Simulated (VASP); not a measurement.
Here is a VASP 6.6.1 calculation.

File INCAR:

```
PREC     = Accurate       # precision mode
ENCUT    = 500            # plane-wave cutoff, eV
EDIFF    = 1E-7           # SCF threshold, eV
ISMEAR   = 0              # smearing method
SIGMA    = 0.1            # smearing width, eV
LREAL    = False          # projectors in reciprocal space
LASPH    = True           # aspherical terms in the spheres
NELM     = 200            # most SCF steps
ALGO     = Normal         # electronic algorithm
ISIF     = 3              # what is computed and relaxed
LWAVE    = False          # write WAVECAR
LCHARG   = False          # write CHGCAR
GGA      = PE             # functional
IBRION   = 2              # ionic algorithm
NSW      = 100            # ionic steps
EDIFFG   = -0.01          # ionic threshold
GGA_COMPAT= False        
NELMIN   = 4            
LMAXMIX  = 6              # l up to which the mixer works
```

The input KPOINTS:

```
Automatic mesh
0
Gamma
  12 12 8
```

POSCAR

```
TmHgCl
1.0
    3.6712241994      0.0000000000      0.0000000000
    0.0000000000      3.6712241994      0.0000000000
    0.0000000000      0.0000000000      6.5104323908
Tm Hg Cl
1 1 1
Direct
    0.0000000000      0.0000000000      0.0000000000
    0.5000000000      0.5000000000      0.5000000000
    0.5000000000      0.5000000000      0.0000000000
```

Potentials or basis: VASP PAW PBE potentials, release 64 (Tm_3, Hg, Cl), 4f in core.

Launch:

```sh
$ cat potpaw_PBE.64/Tm_3/POTCAR potpaw_PBE.64/Hg/POTCAR potpaw_PBE.64/Cl/POTCAR > POTCAR
$ mpirun -np 1 vasp_std > vasp.out
```

Question: What does it give for the band gap on the k mesh?

Answer: Zero (bands 14 and 15 overlap by 2.10 eV).

Question: Estimate the space group after relaxing (to 0.1 Å).

Answer: P4/mmm (No. 123).

Question: Predict the relaxed volume.

Answer: 28.68 Å³/atom.

Question: Estimate the relaxed cell.

Answer: a = 3.691 Å, b = 3.691 Å, c = 6.316 Å, α = 90.00°, β = 90.00°, γ = 90.00°.

Step by step:
```csv
step,energy change (eV),largest force (eV/Å),pressure (GPa),volume (Å³)
1,0.0000,0.0000,0.08,87.75
2,-0.0078,0.0000,-0.38,87.93
3,-0.0085,0.0000,-0.55,87.99
4,-0.0117,0.0000,-0.21,86.70
5,-0.0122,0.0000,-0.03,86.03
```

Caveat: spin-orbit coupling is left out, which moves the levels of the heavy elements; the 4f electrons are frozen in the core, so they carry no moment and show no levels; the run has no spin polarisation. Spin polarisation is off, so any magnetic state and its effect on volume and gap are missing.

Cost: the PBE cell relaxation behind this (3 atoms in its input) took 6.1 min of wall time on one MPI rank of AMD EPYC 9R45 (Zen 5). The host was shared, so the time is rough.
